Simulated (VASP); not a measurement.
# SnSe2 (P-3m1) in VASP: relaxation of cell and atoms with LDA

Aim: the relaxation of cell and atoms of SnSe2 with LDA.

All numbers are computed with VASP 6.6.1; they aren't measurements. Logs are shortened: lines on timing, memory, paths and dates and some standing lists are left out, and cuts for length are marked.

## Step 1: The cell of the first run

It takes space group P-3m1 (No. 164, trigonal). Conventional cell: a = 3.508 Å, b = 3.508 Å, c = 5.649 Å, α = 90.00°, β = 90.00°, γ = 120.00°. Within 3.3 Å of Sn (site symmetry -3m) lie 6 Se at 2.47 Å. Within 3.3 Å of Se (site symmetry 3m) lie 3 Sn at 2.47 Å.

## Step 2: Relaxation of cell and atoms, LDA, target pressure 15 GPa, at which the enthalpy is minimised

Input file INCAR:

```
SYSTEM = SnSe2
ALGO = Normal
EDIFF = 1E-7
EDIFFG = -0.002
ENCUT = 500
GGA = CA
GGA_COMPAT = .False.
IBRION = 2
ISIF = 3
ISMEAR = 0
LASPH = .True.
LCHARG = .False.
LREAL = .False.
LWAVE = .False.
NELM = 120
NELMIN = 4
NSW = 80
PREC = Accurate
PSTRESS = 150.0
SIGMA = 0.05
```

Input file KPOINTS:

```
k-points
0
Gamma
  18 18 10
  0 0 0
```

Input file POSCAR:

```
SnSe2
1.0
    3.5080880318      0.0000000000      0.0000000000
   -1.7540440159      3.0380933543      0.0000000000
    0.0000000000      0.0000000000      5.6492091974
Sn Se
1 2
Direct
    0.0000000000      0.0000000000      0.0000000000
    0.3333333333      0.6666666667      0.2500000000
    0.6666666667      0.3333333333      0.7500000000
```

Potentials or basis: VASP PAW LDA potentials, release 64 (Sn_d, Se).

Command:

```bash
> cat potpaw_LDA.64/Sn_d/POTCAR potpaw_LDA.64/Se/POTCAR > POTCAR
> mpirun -np 1 vasp_std > vasp.out
```

OUTCAR:

```text
SYSTEM = SnSe2
   EDIFF = 1E-7
   EDIFFG = -0.002
   ENCUT = 500
   GGA = CA
   IBRION = 2
   ISIF = 3
   ISMEAR = 0
   LASPH = .True.
   LREAL = .False.
   NELM = 120
   NELMIN = 4
   NSW = 80
   PREC = Accurate
   PSTRESS = 150.0

 ion  position               nearest neighbor table
   1  0.000  0.000  0.000-   2 2.47   3 2.47   3 2.47   2 2.47   3 2.47   2 2.47
   2  0.333  0.667  0.250-   1 2.47   1 2.47   1 2.47
   3  0.667  0.333  0.750-   1 2.47   1 2.47   1 2.47

  LATTYP: Found a hexagonal cell.
 ALAT       =     3.5080880318
 C/A-ratio  =     1.6103384938

  Lattice vectors:

 A1 = (   3.5080880318,   0.0000000000,   0.0000000000)
 A2 = (  -1.7540440159,   3.0380933543,   0.0000000000)
 A3 = (   0.0000000000,   0.0000000000,   5.6492091974)

Analysis of symmetry for initial positions (statically):
=====================================================================
 Subroutine PRICEL returns:
 Original cell was already a primitive cell.

 Routine SETGRP: Setting up the symmetry group for a
 hexagonal supercell.

 Subroutine GETGRP returns: Found 12 space group operations
 (whereof 12 operations were pure point group operations)
 out of a pool of 24 trial point group operations.

The static configuration has the point symmetry D_3d.

Analysis of symmetry for dynamics (positions and initial velocities):
=====================================================================
 Subroutine PRICEL returns:
 Original cell was already a primitive cell.

 Routine SETGRP: Setting up the symmetry group for a
 hexagonal supercell.

 Subroutine GETGRP returns: Found 12 space group operations
 (whereof 12 operations were pure point group operations)
 out of a pool of 24 trial point group operations.

The dynamic configuration has the point symmetry D_3d.

 Subroutine INISYM returns: Found 12 space group operations
 (whereof 12 operations are pure point group operations),
 and found     1 'primitive' translations

----------------------------------------------------------------------------------------

                                     Primitive cell

  volume of cell :      60.2087

  direct lattice vectors                    reciprocal lattice vectors
     3.508088032  0.000000000  0.000000000     0.285055560  0.164576905  0.000000000
    -1.754044016  3.038093354  0.000000000     0.000000000  0.329153809  0.000000000
     0.000000000  0.000000000  5.649209197     0.000000000  0.000000000  0.177015926

  length of vectors
     3.508088032  3.508088032  5.649209197     0.329153809  0.329153809  0.177015926

  position of ions in fractional coordinates (direct lattice)
     0.000000000  0.000000000  0.000000000
     0.333333333  0.666666667  0.250000000
     0.666666667  0.333333333  0.750000000

  ion indices of the primitive-cell ions
   primitive index   ion index
                 1           1
                 2           2
                 3           3

----------------------------------------------------------------------------------------

 KPOINTS: k-points

Automatic generation of k-mesh.
 Grid dimensions read from file:
 generate k-points for:   18   18   10

 Generating k-lattice:

  Cartesian coordinates                     Fractional coordinates (reciprocal lattice)
     0.015836420  0.009143161  0.000000000     0.055555556  0.000000000  0.000000000
     0.000000000  0.018286323  0.000000000     0.000000000  0.055555556  0.000000000
     0.000000000  0.000000000  0.017701593     0.000000000  0.000000000  0.100000000

  Length of vectors
     0.018286323  0.018286323  0.017701593

  Shift w.r.t. Gamma in fractional coordinates (k-lattice)
     0.000000000  0.000000000  0.000000000

 Subroutine IBZKPT returns following result:
 ===========================================

 Found    330 irreducible k-points:

 Following reciprocal coordinates:
            Coordinates               Weight
  0.000000  0.000000  0.000000      1.000000
  0.055556  0.000000  0.000000      6.000000
  0.111111  0.000000  0.000000      6.000000
  0.166667  0.000000  0.000000      6.000000
  0.222222  0.000000  0.000000      6.000000
  0.277778  0.000000  0.000000      6.000000
[... 16 lines left out ...]
  0.333333  0.111111  0.000000     12.000000
  0.388889  0.111111  0.000000     12.000000
 [... further k-points ...]
   k-points           NKPTS =    330   k-points in BZ     NKDIM =    330   number of bands    NBANDS=     17
   number of dos      NEDOS =    301   number of ions     NIONS =      3
   total plane-waves  NPLWV =  32928
   dimension x,y,z NGX =    28 NGY =   28 NGZ =   42
   dimension x,y,z NGXF=    56 NGYF=   56 NGZF=   84
   ions per type =               1   2
   NGX,Y,Z   is equivalent  to a cutoff of  13.27, 13.27, 12.36 a.u.
   NGXF,Y,Z  is equivalent  to a cutoff of  26.54, 26.54, 24.72 a.u.
 SYSTEM =  SnSe2
   PREC   = accura    normal or accurate (medium, high low for compatibility)
   ISTART =      0    job   : 0-new  1-cont  2-samecut
   ICHARG =      2    charge: 1-file 2-atom 10-const
   ISPIN  =      1    spin polarized calculation?
   LNONCOLLINEAR =      F non collinear calculations
   LSORBIT =      F    spin-orbit coupling
   LASPH  =      T    aspherical Exc in radial PAW
   ENCUT  =  500.0 eV  36.75 Ry    6.06 a.u.   6.40  6.40 10.30*2*pi/ulx,y,z
   NELM   =    120;   NELMIN=  4; NELMDL= -5     # of ELM steps
   EDIFF  = 0.1E-06   stopping-criterion for ELM
   LREAL  =      F    real-space projection
   EDIFFG = -.2E-02   stopping-criterion for IOM
   NSW    =     80    number of steps for IOM
   IBRION =      2    ionic relax: 0-MD 1-quasi-New 2-CG
   NFREE  =      1    steps in history (QN), initial steepest desc. (CG)
   ISIF   =      3    stress and relaxation
   ISYM   =      2    0-nonsym 1-usesym 2-fastsym
   POTIM  = 0.5000    time-step for ionic-motion
   TEBEG  =    0.0;   TEEND  =   0.0 temperature during run
   PSTRESS=  150.0 pullay stress
   NELECT =      26.0000    total number of electrons
   NUPDOWN=      -1.0000    fix difference up-down
   EMIN   =  10.00;   EMAX   =-10.00  energy-range for DOS
   EFERMI =   0.00;   METHOD = LEGACY
   ISMEAR =     0;   SIGMA  =   0.05  broadening in eV -4-tet -1-fermi 0-gaus
   EFERMI_NEDOS =   21; number of points for ismear=-14 and -15
   IALGO  =     38    algorithm
   IMIX   =      4    mixing-type and parameters
     AMIX     =   0.40;   BMIX     =  1.00
     AMIX_MAG =   1.60;   BMIX_MAG =  1.00
  volume/ion in A,a.u.               =      20.07       135.44
  Fermi-wavevector in a.u.,A,eV,Ry     =   1.237408  2.338362 20.832944  1.531178
  Thomas-Fermi vector in A             =   2.371976
   LORBIT       =      0    0 simple, 1 ext, 2 COOP (PROOUT), +10 PAW based schemes
   GGA     = CA    functional components
   LHFCALC =     F    Hartree Fock is set to
   AEXX    =    0.0000 exact exchange contribution
   IVDW    =     0    specifies the selected vdW correction
   LEPSILON=     F    determine dielectric tensor
   LRPA    =     F    only Hartree local field effects (RPA)
 conjugate gradient relaxation of ions
 non-spin polarized calculation
 Gauss-broadening in eV      SIGMA  =   0.05
  energy-cutoff  :      500.00
  volume of cell :       60.21
 maximum number of plane-waves:      1554
 NGX is ok and might be reduce to    28

--------------------------------------- Ionic step        1  -------------------------------------------

 number of electron      26.0000004 magnetization

 Free energy of the ion-electron system (eV)
  ---------------------------------------------------
  ext. energy  EPLUGINS =         0.00000000
  ---------------------------------------------------
  free energy    TOTEN  =       -12.33029328 eV

  energy without entropy =      -12.33029328  energy(sigma->0) =      -12.33029328

------------------------ aborting loop because EDIFF is reached ----------------------------------------

  FORCE on cell =-STRESS in cart. coord.  units (eV):
  Direction    XX          YY          ZZ          XY          YZ          ZX
  --------------------------------------------------------------------------------------
  -------------------------------------------------------------------------------------
  Total       12.3444583     12.3444583     12.3843718     -0.0000000     -0.0000000      0.0000000
  in kB      328.4909151    328.4909151    329.5530287     -0.0000000     -0.0000000      0.0000000
  external PRESSURE =     178.8449530 kB  Pullay stress =     150.0000000 kB
[... 24 lines left out ...]
  enthalpy is  TOTEN    =        -6.6933984574 eV   P V=        5.6368948273

--------------------------------------- Ionic step        2  -------------------------------------------

 number of electron      26.0000005 magnetization

 E-fermi :   3.7053     XC(G=0):  -9.6578

 val. band max:        3.7013492013   @ k =   0.2222   0.0000   0.1000
 cond. band min:       3.7075967934   @ k =   0.0556   0.0000   0.4000
 fundamental gap:      0.0062475920
 Fermi energy:         3.7052890220

 k-point     1 :       0.0000    0.0000    0.0000
  band No.  band energies     occupation
      1     -17.5374      2.00000
      2     -17.5374      2.00000
      3     -17.4978      2.00000
      4     -17.4916      2.00000
      5     -17.4916      2.00000
      6      -9.6866      2.00000
[... 9 lines left out ...]
     16       8.0552      0.00000
     17       8.0552      0.00000
[... 529 lines left out ...]
  FREE ENERGIE OF THE ION-ELECTRON SYSTEM (eV)
  ---------------------------------------------------
  free  energy   TOTEN  =       -13.5775107278 eV

  energy  without entropy=      -13.5775107278  energy(sigma->0) =      -13.57751073

  enthalpy is  TOTEN    =        -7.2832862055 eV   P V=        6.2942245222

[... ionic steps 4 to 18 ...]

--------------------------------------- Ionic step       19  -------------------------------------------

 number of electron      26.0000007 magnetization

------------------------ aborting loop because EDIFF is reached ----------------------------------------

  FORCE on cell =-STRESS in cart. coord.  units (eV):
  Direction    XX          YY          ZZ          XY          YZ          ZX
  --------------------------------------------------------------------------------------
  -------------------------------------------------------------------------------------
  Total        5.6440412      5.6440412      5.6329975      0.0000000     -0.0000000      0.0000000
  in kB      150.0878669    150.0878669    149.7941909      0.0000000     -0.0000000      0.0000000
  external PRESSURE =      -0.0100251 kB  Pullay stress =     150.0000000 kB
[... 63 lines left out ...]
  enthalpy is  TOTEN    =        -7.6796024103 eV   P V=        5.6420313260

--------------------------------------- Ionic step       21  -------------------------------------------

 number of electron      26.0000007 magnetization

 Free energy of the ion-electron system (eV)
  ---------------------------------------------------
  ext. energy  EPLUGINS =         0.00000000
  ---------------------------------------------------
  free energy    TOTEN  =       -13.32095105 eV

  energy without entropy =      -13.31991769  energy(sigma->0) =      -13.32043437

 E-fermi :   7.8414     XC(G=0): -11.0762

 val. band max:        7.8377464144   @ k =  -0.0556   0.1667   0.1000
 cond. band min:       7.8550040226   @ k =   0.1667   0.0556   0.0000
 fundamental gap:      0.0172576082
 Fermi energy:         7.8414377494

 k-point     1 :       0.0000    0.0000    0.0000
  band No.  band energies     occupation
      1     -13.9946      2.00000
      2     -13.9946      2.00000
      3     -13.9421      2.00000
      4     -13.9165      2.00000
      5     -13.9165      2.00000
      6      -8.1872      2.00000
[... 9 lines left out ...]
     16      12.3861      0.00000
     17      12.3861      0.00000
[... 490 lines left out ...]
  FREE ENERGIE OF THE ION-ELECTRON SYSTEM (eV)
  ---------------------------------------------------
  free  energy   TOTEN  =       -13.3209510535 eV

  energy  without entropy=      -13.3199176883  energy(sigma->0) =      -13.32043437

  enthalpy is  TOTEN    =        -7.6796030414 eV   P V=        5.6413480122

 reached required accuracy - stopping structural energy minimisation
```

Wall time 30 min (1 thread of AMD EPYC 9R45 (Zen 5), shared host); peak memory 0.4 GiB.

Results:

* Free energy: -13.3210 eV
* Relaxed volume: 20.09 Å³/atom
* Relaxed cell: a = 3.658 Å, b = 3.658 Å, c = 5.199 Å, α = 90.00°, β = 90.00°, γ = 120.00°
* Space group after relaxing (to 0.1 Å): P-3m1 (No. 164)
* Energy change on relaxing (the run minimises the enthalpy): -330.2 meV/atom
* Ionic steps: 21
* Pressure after relaxing: 15.0 GPa
* Band gap on the k mesh: zero (bands 13 and 14 overlap by 1.31 eV)

The path:
```tsv
step	energy change (eV)	largest force (eV/Å)	pressure (GPa)	volume (Å³)
1	0.0000	3.8999	32.88	60.21
2	-1.0459	1.3803	-7.86	81.92
3	-1.2472	0.9570	9.89	67.23
4	-1.1953	1.1386	11.28	66.62
5	-1.1797	1.1902	11.68	66.45
6	-1.1043	0.8881	13.53	63.85
7	-0.7297	0.3371	19.93	58.57
8	-0.8809	0.2579	15.27	59.61
9	-0.8892	0.3066	14.95	59.69
10	-0.9201	0.2116	15.24	59.75
11	-0.9450	0.0350	15.81	59.80
12	-0.9470	0.0274	16.04	59.81
13	-1.0358	0.0485	13.81	60.76
14	-0.9897	0.0090	14.98	60.25
15	-0.9905	0.0097	14.96	60.26
16	-0.9873	0.0011	15.06	60.22
17	-0.9880	0.0028	15.03	60.23
18	-0.9894	0.0005	15.01	60.24
19	-0.9900	0.0004	15.00	60.25
20	-0.9913	0.0025	14.98	60.26
21	-0.9907	0.0014	15.00	60.26
```

Final structure:
```cif
data_structure
_symmetry_space_group_name_H-M 'P 1'
_symmetry_Int_Tables_number 1
_cell_length_a 3.6583
_cell_length_b 3.6583
_cell_length_c 5.1989
_cell_angle_alpha 90.000
_cell_angle_beta 90.000
_cell_angle_gamma 120.000
_cell_volume 60.26
loop_
_atom_site_label
_atom_site_type_symbol
_atom_site_fract_x
_atom_site_fract_y
_atom_site_fract_z
_atom_site_occupancy
Sn1 Sn 0.00000 0.00000 0.00000 1
Se1 Se 0.33333 0.66667 0.30412 1
Se2 Se 0.66667 0.33333 0.69588 1
```

Levels at points of the mesh, in eV from the Fermi level:
| k point | band 11 | band 12 | band 13 | band 14 | band 15 | band 16 |
| --- | --- | --- | --- | --- | --- | --- |
| (0.00, 0.00, 0.00) | -1.22 | -1.22 | -0.21 | 0.79 | 2.86 | 4.54 |
| (0.50, 0.00, 0.00) | -4.12 | -3.79 | -0.41 | 1.67 | 3.02 | 3.23 |
| (0.00, 0.00, 0.50) | -1.95 | -0.59 | -0.59 | 2.45 | 3.28 | 3.32 |
| (0.50, 0.00, 0.50) | -2.69 | -2.52 | -2.21 | 1.08 | 3.06 | 4.22 |

Caveat: the cell is relaxed towards a set pressure, so the run minimises the enthalpy, not the energy; spin-orbit coupling is left out, which moves the levels of the heavy elements.
